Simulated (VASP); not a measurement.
Wanted: the native input for a VASP 6.6.1 run.

```
Task                   : relaxation of cell and atoms
Functional             : PBE
Potentials or basis    : VASP PAW PBE potentials, release 64 (Si, W_sv)
Cutoff                 : 500 eV
k mesh                 : 4 × 4 × 4
Occupations            : gaussian, width 0.2 eV
Spin                   : no spin polarisation
Dipole correction      : no
Further INCAR settings : ALGO = Normal; EDIFF = 1e-07; IBRION = 2; EDIFFG = -0.08; NSW = 36; ISIF = 3
```

The structure of SiW2 lies in POSCAR:

```
SiW2
1.0
    0.0000000000      3.6856786400      3.6856786400
    3.6856786400      0.0000000000      3.6856786400
    3.6856786400      3.6856786400      0.0000000000
Si W
2 4
Direct
    0.5000000000      0.5000000000      0.5000000000
    0.7500000000      0.7500000000      0.7500000000
    0.1250000000      0.1250000000      0.1250000000
    0.6250000000      0.1250000000      0.1250000000
    0.1250000000      0.6250000000      0.1250000000
    0.1250000000      0.1250000000      0.6250000000
```

The cell was generated, and may not be a known phase.

The input as run:

INCAR

```
SYSTEM = SiW2
ALGO = Normal
EDIFF = 1E-7
EDIFFG = -0.08
ENCUT = 500
GGA = PE
GGA_COMPAT = .FALSE.
IBRION = 2
ISIF = 3
ISMEAR = 0
LASPH = .TRUE.
LCHARG = .FALSE.
LREAL = .FALSE.
LWAVE = .FALSE.
NELM = 120
NELMIN = 4
NSW = 36
PREC = Accurate
SIGMA = 0.2
```

KPOINTS

```
k-points
0
G
  4 4 4
  0 0 0
```

Potentials or basis: VASP PAW PBE potentials, release 64 (Si, W_sv).

Run with:

```sh
$ cat potpaw_PBE.64/Si/POTCAR potpaw_PBE.64/W_sv/POTCAR > POTCAR
$ mpirun -np 1 vasp_std > vasp.out
```

It gave:

```yaml
Relaxed_volume: 16.96 Å³/atom
Relaxed_cell: a = 5.240 Å, b = 5.240 Å, c = 5.240 Å, α = 60.00°, β = 60.00°, γ = 60.00°
Space_group_after_relaxing_to_0.1_Å: Fd-3m (No. 227)
Energy_gained_by_relaxing: 2.6 meV/atom
Ionic_steps: 3
Pressure_after_relaxing: 0.0 GPa
Band_gap_on_the_k_mesh: zero (bands 32 and 33 overlap by 2.74 eV)
```

Caveat: the k points lie up to 0.37 Å⁻¹ apart in the final cell, too coarse for converged energies and pressures of a metal; spin-orbit coupling is left out, which moves the levels of the heavy elements.

It took 110 s on 1 thread of Intel Xeon 8481C, with other jobs on the host, peak memory 0.25 GiB.
